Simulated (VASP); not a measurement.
# InSe (R3m) in VASP: further runs, part 2 of 2

VASP 6.6.1. The steps go on from the part before.

## (3) Single point, PBEsol

This run uses another cell than the first one, of 30.41 Å³/atom.

File INCAR:

```
ALGO = Normal
EDIFF = 1E-6
ENCUT = 520
GGA = PS
ISIF = 2
ISMEAR = 0
LASPH = True
LCHARG = False
LREAL = False
LWAVE = False
NBANDS = 27
NELM = 60
PREC = Accurate
SIGMA = 0.01
```

File KPOINTS:

```
k-points
0
Gamma
  6 6 6
```

File POSCAR:

```
InSe
1.0
    2.0263188076      1.1698961768      8.5510653682
   -2.0263188076      1.1698961768      8.5510653682
    0.0000000000     -2.3397913403      8.5510653682
In Se
2 2
Direct
    0.0000000000      0.0000000000      0.0000000000
    0.1114000000      0.1114000000      0.1114000000
    0.6165000000      0.6165000000      0.6165000000
    0.8281000000      0.8281000000      0.8281000000
```

Potentials or basis: VASP PAW PBE potentials, release 64 (In_d, Se).

On the command line:

```sh
> cat potpaw_PBE.64/In_d/POTCAR potpaw_PBE.64/Se/POTCAR > POTCAR
> mpirun -np 1 vasp_std > vasp.out
```

OUTCAR:

```text
EDIFF = 1E-6
   ENCUT = 520
   GGA = PS
   ISIF = 2
   ISMEAR = 0
   LASPH = True
   LREAL = False
   NELM = 60
   PREC = Accurate

 ion  position               nearest neighbor table
   1  0.000  0.000  0.000-   3 2.67   3 2.67   3 2.67   2 2.86
   2  0.111  0.111  0.111-   4 2.67   4 2.67   4 2.67   1 2.86
   3  0.617  0.617  0.617-   1 2.67   1 2.67   1 2.67
   4  0.828  0.828  0.828-   2 2.67   2 2.67   2 2.67

  LATTYP: Found a trigonal (rhomboedric) cell.
 ALAT       =     8.8654015084
 COS(alpha) =     0.8955162373

  Lattice vectors:

 A1 = (   2.0263188076,   1.1698961768,   8.5510653682)
 A2 = (  -2.0263188076,   1.1698961768,   8.5510653682)
 A3 = (   0.0000000000,  -2.3397913403,   8.5510653682)

Analysis of symmetry for initial positions (statically):
=====================================================================
 Subroutine PRICEL returns:
 Original cell was already a primitive cell.

 Routine SETGRP: Setting up the symmetry group for a
 trigonal (rhombohedral) supercell.

 Subroutine GETGRP returns: Found  6 space group operations
 (whereof  6 operations were pure point group operations)
 out of a pool of 12 trial point group operations.

The static configuration has the point symmetry C_3v.

Analysis of symmetry for dynamics (positions and initial velocities):
=====================================================================
 Subroutine PRICEL returns:
 Original cell was already a primitive cell.

 Routine SETGRP: Setting up the symmetry group for a
 trigonal (rhombohedral) supercell.

 Subroutine GETGRP returns: Found  6 space group operations
 (whereof  6 operations were pure point group operations)
 out of a pool of 12 trial point group operations.

The dynamic configuration has the point symmetry C_3v.

 Subroutine INISYM returns: Found  6 space group operations
 (whereof  6 operations are pure point group operations),
 and found     1 'primitive' translations
[... 117 lines left out ...]
   IMIX   =      4    mixing-type and parameters
     AMIX     =   0.40;   BMIX     =  1.00
     AMIX_MAG =   1.60;   BMIX_MAG =  1.00
  volume/ion in A,a.u.               =      30.41       205.19
  Fermi-wavevector in a.u.,A,eV,Ry     =   1.110863  2.099227 16.789819  1.234017
  Thomas-Fermi vector in A             =   2.247420
   LORBIT       =      0    0 simple, 1 ext, 2 COOP (PROOUT), +10 PAW based schemes
   GGA     = PS    functional components
   LHFCALC =     F    Hartree Fock is set to
   AEXX    =    0.0000 exact exchange contribution
   IVDW    =     0    specifies the selected vdW correction
   LEPSILON=     F    determine dielectric tensor
   LRPA    =     F    only Hartree local field effects (RPA)
 non-spin polarized calculation
 Gauss-broadening in eV      SIGMA  =   0.01
  energy-cutoff  :      520.00
  volume of cell :      121.63
 maximum number of plane-waves:      3302
 NGX is ok and might be reduce to    70

 number of electron      37.9999998 magnetization

 Free energy of the ion-electron system (eV)
  ---------------------------------------------------
  ext. energy  EPLUGINS =         0.00000000
  ---------------------------------------------------
  free energy    TOTEN  =       -15.56589079 eV

  energy without entropy =      -15.56589079  energy(sigma->0) =      -15.56589079

 E-fermi :   3.6347     XC(G=0):  -8.9242

 val. band max:        3.5857884592   @ k =   0.5000   0.5000   0.5000
 cond. band min:       3.8214712530   @ k =   0.5000   0.5000   0.5000
 fundamental gap:      0.2356827938
 Fermi energy:         3.6346987096

 k-point     1 :       0.0000    0.0000    0.0000
  band No.  band energies     occupation
      1     -11.0352      2.00000
      2     -10.8797      2.00000
      3     -10.8797      2.00000
      4     -10.8140      2.00000
      5     -10.8140      2.00000
      6     -10.7944      2.00000
[... 709 lines left out ...]
     26      10.5720      0.00000
     27      10.9556      0.00000

 [... further k-points ...]

------------------------ aborting loop because EDIFF is reached ----------------------------------------

  FORCE on cell =-STRESS in cart. coord.  units (eV):
  Direction    XX          YY          ZZ          XY          YZ          ZX
  --------------------------------------------------------------------------------------
  -------------------------------------------------------------------------------------
  Total       -1.0084236     -1.0084239     -1.6210505     -0.0000000     -0.0000001      0.0000000
  in kB      -13.2839476    -13.2839506    -21.3540706     -0.0000000     -0.0000008      0.0000000
  external PRESSURE =     -15.9739896 kB  Pullay stress =       0.0000000 kB

 VOLUME and BASIS-vectors are now :
 -----------------------------------------------------------------------------
  energy-cutoff  :      520.00
  volume of cell :      121.63
      direct lattice vectors                 reciprocal lattice vectors
     2.026318808  1.169896177  8.551065368     0.246752879  0.142462825  0.038981492
    -2.026318808  1.169896177  8.551065368    -0.246752879  0.142462825  0.038981492
     0.000000000 -2.339791340  8.551065368     0.000000000 -0.284925651  0.038981509

 POSITION                                       TOTAL-FORCE (eV/Angst)
 -----------------------------------------------------------------------------------
      0.00000      0.00000      0.00000         0.000000      0.000000      0.143321
      0.00000      0.00000      2.85777         0.000000     -0.000000     -0.162239
      0.00000      0.00000     15.81520         0.000000      0.000000      0.195283
      0.00000      0.00000     21.24341         0.000000     -0.000000     -0.176364
 -----------------------------------------------------------------------------------
    total drift:                               -0.000000     -0.000005     -0.000098

  FREE ENERGIE OF THE ION-ELECTRON SYSTEM (eV)
  ---------------------------------------------------
  free  energy   TOTEN  =       -15.5658907868 eV

  energy  without entropy=      -15.5658907868  energy(sigma->0) =      -15.56589079
```

OSZICAR:

```text
N       E                     dE             d eps       ncg     rms          rms(c)
DAV:   1     0.335556729744E+03    0.33556E+03   -0.17183E+04  1728   0.153E+03
DAV:   2     0.240878861756E+02   -0.31147E+03   -0.30171E+03  1736   0.377E+02
DAV:   3    -0.142466584264E+02   -0.38335E+02   -0.37751E+02  2192   0.144E+02
DAV:   4    -0.159614741108E+02   -0.17148E+01   -0.17094E+01  2080   0.313E+01
DAV:   5    -0.160330357590E+02   -0.71562E-01   -0.71551E-01  2692   0.622E+00    0.613E+00
DAV:   6    -0.155951218715E+02    0.43791E+00   -0.85980E-01  2433   0.156E+01    0.371E+00
DAV:   7    -0.155693702229E+02    0.25752E-01   -0.31197E-01  2372   0.401E+00    0.115E+00
DAV:   8    -0.155657021375E+02    0.36681E-02   -0.26520E-02  2617   0.174E+00    0.510E-01
DAV:   9    -0.155658060436E+02   -0.10391E-03   -0.48638E-03  2225   0.559E-01    0.143E-01
DAV:  10    -0.155658271467E+02   -0.21103E-04   -0.33211E-04  2349   0.146E-01    0.701E-02
DAV:  11    -0.155658916992E+02   -0.64552E-04   -0.12079E-04  2256   0.992E-02    0.210E-02
DAV:  12    -0.155658877270E+02    0.39722E-05   -0.16037E-05  2639   0.455E-02    0.132E-02
DAV:  13    -0.155658901664E+02   -0.24394E-05   -0.38571E-06  1652   0.110E-02    0.626E-03
DAV:  14    -0.155658907868E+02   -0.62036E-06   -0.15366E-06  1550   0.159E-02
   1 F= -.15565891E+02 E0= -.15565891E+02  d E =-.106592E-14
```

Wall time 19 min (1 thread of Intel Xeon Platinum 8259CL at 2.50GHz (Skylake/Cascade Lake), shared host); peak memory 0.68 GiB.

What came out:

* Free energy: -15.5659 eV
* Pressure: -1.6 GPa
* Largest force: 0.195 eV/Å
* Band gap on the k mesh: 0.24 eV

Forces on the atoms (eV/Å):
```
In   0.000  0.000  0.143
In   0.000  0.000 -0.162
Se   0.000  0.000  0.195
Se   0.000  0.000 -0.176
```

Caveat: the PAW data sets were made with another functional, which shifts forces and pressure a little; spin-orbit coupling is left out, which moves the levels of the heavy elements. A k mesh can miss the band edges.

## (4) Single point, PBEsol

This run uses another cell than the first one, of 31.58 Å³/atom.

File INCAR:

```
SYSTEM = InSe
PREC = Accurate
ENCUT = 520
EDIFF = 1E-7
ISMEAR = 0
SIGMA = 0.01
LREAL = .False.
LASPH = .True.
NELM = 100
ALGO = Normal
ISIF = 2
LWAVE = .False.
LCHARG = .False.
GGA = PS
NBANDS = 27
```

File KPOINTS:

```
Automatic mesh
0
Gamma
  6 6 6
  0 0 0
```

File POSCAR:

```
InSe
1.0
    2.0519711360      1.1847065614      8.6593181940
   -2.0519711360      1.1847065614      8.6593181940
    0.0000000000     -2.3694120967      8.6593181940
In Se
2 2
Direct
    0.0000000000      0.0000000000      0.0000000000
    0.1114000000      0.1114000000      0.1114000000
    0.6165000000      0.6165000000      0.6165000000
    0.8281000000      0.8281000000      0.8281000000
```

On the command line:

```sh
> cat potpaw_PBE.64/In_d/POTCAR potpaw_PBE.64/Se/POTCAR > POTCAR
> mpirun -np 1 vasp_std > vasp.out
```

Run time: 11 min. Hardware: 1 thread of Intel Xeon Platinum 8259CL at 2.50GHz (Skylake/Cascade Lake), shared host; peak memory 0.68 GiB.

Results (log left out):

| Property | Result |
| --- | --- |
| Free energy | -15.4983 eV |
| Pressure | -3.1 GPa |
| Largest force | 0.439 eV/Å |
| Band gap on the k mesh | 0.16 eV |

Forces on the atoms (eV/Å):
```
In   0.000  0.000  0.004
In   0.000  0.000 -0.022
Se   0.000  0.000  0.439
Se   0.000  0.000 -0.420
```

Stress tensor (GPa, compression positive):
```
-2.85  0.00  0.00
 0.00 -2.85  0.00
 0.00  0.00 -3.46
```

Levels at points of the mesh, in eV from the valence-band top:
```csv
k point,band 16,band 17,band 18,band 19,band 20,band 21,band 22,band 23
"(0.00, 0.00, 0.00)",-1.21,-1.21,-1.13,-1.13,1.44,1.85,4.26,4.26
"(0.50, 0.00, 0.00)",-2.19,-2.14,-2.05,-1.53,1.17,1.76,3.54,3.85
"(0.50, 0.50, 0.00)",-2.42,-2.28,-1.89,-1.37,1.03,1.88,3.23,3.55
"(0.50, 0.50, 0.50)",-1.27,-1.06,-1.06,0.00,0.16,1.96,4.19,4.19
```

Caveat: the cell stands under tension; the PAW data sets were made with another functional, which shifts forces and pressure a little; spin-orbit coupling is left out, which moves the levels of the heavy elements. A k mesh can miss the band edges.

## (5) Single point, PBEsol

This run uses another cell than the first one, of 32.75 Å³/atom.

File INCAR:

```
SYSTEM = InSe
ALGO = Normal
EDIFF = 1E-6
ENCUT = 520
GGA = PS
ISIF = 2
ISMEAR = 0
LASPH = .True.
LCHARG = .False.
LREAL = .False.
LWAVE = .False.
NBANDS = 27
NELM = 60
PREC = Accurate
SIGMA = 0.01
```

File KPOINTS:

```
k-points
0
Gamma
  6 6 6
  0 0 0
```

File POSCAR:

```
InSe
1.0
    2.0769976407      1.1991556264      8.7649300439
   -2.0769976407      1.1991556264      8.7649300439
    0.0000000000     -2.3983102143      8.7649300439
In Se
2 2
Direct
    0.0000000000      0.0000000000      0.0000000000
    0.1114000000      0.1114000000      0.1114000000
    0.6165000000      0.6165000000      0.6165000000
    0.8281000000      0.8281000000      0.8281000000
```

Potentials or basis: VASP PAW PBE potentials, release 64 (In_d, Se).

On the command line:

```sh
> cat potpaw_PBE.64/In_d/POTCAR potpaw_PBE.64/Se/POTCAR > POTCAR
> mpirun -np 1 vasp_std > vasp.out
```

OUTCAR:

```text
SYSTEM = InSe
   EDIFF = 1E-6
   ENCUT = 520
   GGA = PS
   ISIF = 2
   ISMEAR = 0
   LASPH = .True.
   LREAL = .False.
   NELM = 60
   PREC = Accurate

 ion  position               nearest neighbor table
   1  0.000  0.000  0.000-   3 2.74   3 2.74   3 2.74   2 2.93
   2  0.111  0.111  0.111-   4 2.74   4 2.74   4 2.74   1 2.93
   3  0.617  0.617  0.617-   1 2.74   1 2.74   1 2.74
   4  0.828  0.828  0.828-   2 2.74   2 2.74   2 2.74

  LATTYP: Found a trigonal (rhomboedric) cell.
 ALAT       =     9.0871278240
 COS(alpha) =     0.8955162373

  Lattice vectors:

 A1 = (   2.0769976407,   1.1991556264,   8.7649300439)
 A2 = (  -2.0769976407,   1.1991556264,   8.7649300439)
 A3 = (   0.0000000000,  -2.3983102143,   8.7649300439)

Analysis of symmetry for initial positions (statically):
=====================================================================
 Subroutine PRICEL returns:
 Original cell was already a primitive cell.

 Routine SETGRP: Setting up the symmetry group for a
 trigonal (rhombohedral) supercell.

[... 169 lines left out ...]
  energy without entropy =      -15.39260349  energy(sigma->0) =      -15.39260349

 E-fermi :   2.9414     XC(G=0):  -8.6017

 val. band max:        2.8905656274   @ k =   0.5000   0.5000   0.5000
 cond. band min:       2.9813615616   @ k =   0.5000   0.5000   0.5000
 fundamental gap:      0.0907959342
 Fermi energy:         2.9414392160

 k-point     1 :       0.0000    0.0000    0.0000
  band No.  band energies     occupation
      1     -11.5766      2.00000
      2     -11.4487      2.00000
      3     -11.4487      2.00000
      4     -11.3957      2.00000
      5     -11.3957      2.00000
      6     -11.3828      2.00000
[... 709 lines left out ...]
     26       9.7221      0.00000
     27      10.0741      0.00000

 [... further k-points ...]

------------------------ aborting loop because EDIFF is reached ----------------------------------------

  FORCE on cell =-STRESS in cart. coord.  units (eV):
  Direction    XX          YY          ZZ          XY          YZ          ZX
  --------------------------------------------------------------------------------------
  -------------------------------------------------------------------------------------
  Total       -3.3201718     -3.3201725     -3.6973171      0.0000000     -0.0000001      0.0000000
  in kB      -40.6125261    -40.6125351    -45.2257889      0.0000000     -0.0000018      0.0000000
  external PRESSURE =     -42.1502833 kB  Pullay stress =       0.0000000 kB

 VOLUME and BASIS-vectors are now :
 -----------------------------------------------------------------------------
  energy-cutoff  :      520.00
  volume of cell :      130.98
      direct lattice vectors                 reciprocal lattice vectors
     2.076997641  1.199155626  8.764930044     0.240732098  0.138986726  0.038030342
    -2.076997641  1.199155626  8.764930044    -0.240732098  0.138986726  0.038030342
     0.000000000 -2.398310214  8.764930044     0.000000000 -0.277973453  0.038030358

 POSITION                                       TOTAL-FORCE (eV/Angst)
 -----------------------------------------------------------------------------------
      0.00000      0.00000      0.00000         0.000000     -0.000000     -0.120599
      0.00000      0.00000      2.92924         0.000000      0.000000      0.102182
      0.00000      0.00000     16.21074         0.000000      0.000000      0.648563
      0.00000      0.00000     21.77472         0.000000     -0.000000     -0.630146
 -----------------------------------------------------------------------------------
    total drift:                               -0.000000     -0.000004      0.000711

  FREE ENERGIE OF THE ION-ELECTRON SYSTEM (eV)
  ---------------------------------------------------
  free  energy   TOTEN  =       -15.3926034932 eV

  energy  without entropy=      -15.3926034932  energy(sigma->0) =      -15.39260349
```

OSZICAR:

```text
N       E                     dE             d eps       ncg     rms          rms(c)
DAV:   1     0.328231620059E+03    0.32823E+03   -0.16891E+04  1728   0.148E+03
DAV:   2     0.241189001522E+02   -0.30411E+03   -0.29478E+03  1752   0.368E+02
DAV:   3    -0.139901281791E+02   -0.38109E+02   -0.37258E+02  2159   0.141E+02
DAV:   4    -0.158014454549E+02   -0.18113E+01   -0.18055E+01  2061   0.322E+01
DAV:   5    -0.158759046988E+02   -0.74459E-01   -0.74445E-01  2583   0.627E+00    0.544E+00
DAV:   6    -0.154132052689E+02    0.46270E+00   -0.96300E-01  2442   0.158E+01    0.333E+00
DAV:   7    -0.153964830792E+02    0.16722E-01   -0.28589E-01  2225   0.334E+00    0.119E+00
DAV:   8    -0.153924508586E+02    0.40322E-02   -0.22007E-02  2475   0.145E+00    0.442E-01
DAV:   9    -0.153924907752E+02   -0.39917E-04   -0.53809E-03  2299   0.629E-01    0.137E-01
DAV:  10    -0.153925144025E+02   -0.23627E-04   -0.43254E-04  2217   0.191E-01    0.696E-02
DAV:  11    -0.153926017886E+02   -0.87386E-04   -0.17136E-04  2240   0.999E-02    0.223E-02
DAV:  12    -0.153925997663E+02    0.20223E-05   -0.18110E-05  2602   0.422E-02    0.131E-02
DAV:  13    -0.153926026216E+02   -0.28552E-05   -0.45857E-06  1642   0.105E-02    0.609E-03
DAV:  14    -0.153926034932E+02   -0.87163E-06   -0.20304E-06  1622   0.171E-02
   1 F= -.15392603E+02 E0= -.15392603E+02  d E =-.312777E-11
```

stdout:

```text
POSCAR found type information on POSCAR InSe
 POSCAR found :  2 types and       4 ions
 scaLAPACK will be used
 -----------------------------------------------------------------------------
|                                                                             |
|                                                                             |
|     You enforced a specific xc type in the INCAR file but a different       |
|     I HOPE YOU KNOW WHAT YOU ARE DOING!                                     |
|                                                                             |
 -----------------------------------------------------------------------------

 LDA part: xc-table for (Slater+PW92), standard interpolation
 POSCAR, INCAR and KPOINTS ok, starting setup
 FFT: planning ... GRIDC
 FFT: planning ... GRID_SOFT
 FFT: planning ... GRID
 WAVECAR not read
 entering main loop
```

Run time: 8.3 min. Hardware: 1 thread of Intel Xeon Platinum 8259CL at 2.50GHz (Skylake/Cascade Lake), shared host; peak memory 0.69 GiB.

What came out:

```yaml
Free_energy: -15.3926 eV
Pressure: -4.2 GPa
Largest_force: 0.649 eV/Å
Band_gap_on_the_k_mesh: 0.09 eV
```

Forces in eV/Å, atoms in the order of the input:
```
In   0.000  0.000 -0.121
In   0.000  0.000  0.102
Se   0.000  0.000  0.649
Se   0.000  0.000 -0.630
```

Caveat: the cell stands under tension; the PAW data sets were made with another functional, which shifts forces and pressure a little; spin-orbit coupling is left out, which moves the levels of the heavy elements. A k mesh can miss the band edges.

## (6) Overview

```tsv
cell	gap on the mesh (eV)	pressure (GPa)	largest force (eV/Å)
a = 8.632 Å, angles 26.4°, 4 atoms	0.44	2.6	0.49
a = 8.865 Å, angles 26.4°, 4 atoms	0.24	-1.6	0.20
a = 8.978 Å, angles 26.4°, 4 atoms	0.16	-3.1	0.44
a = 9.087 Å, angles 26.4°, 4 atoms	0.09	-4.2	0.65
```

Alike in all rows: task single point; level PBEsol; potentials or basis VASP PAW PBE potentials, release 64 (In_d, Se); no spin polarisation; k mesh 6 × 6 × 6; cutoff (eV) 520; smearing gaussian 0.01 eV.

Caveats: the PAW data sets were made with another functional, which shifts forces and pressure a little; spin-orbit coupling is left out, which moves the levels of the heavy elements; the cell stands under tension (at least some runs).

Total energies depend on the potentials used, so only differences within one code and one set of settings carry meaning.
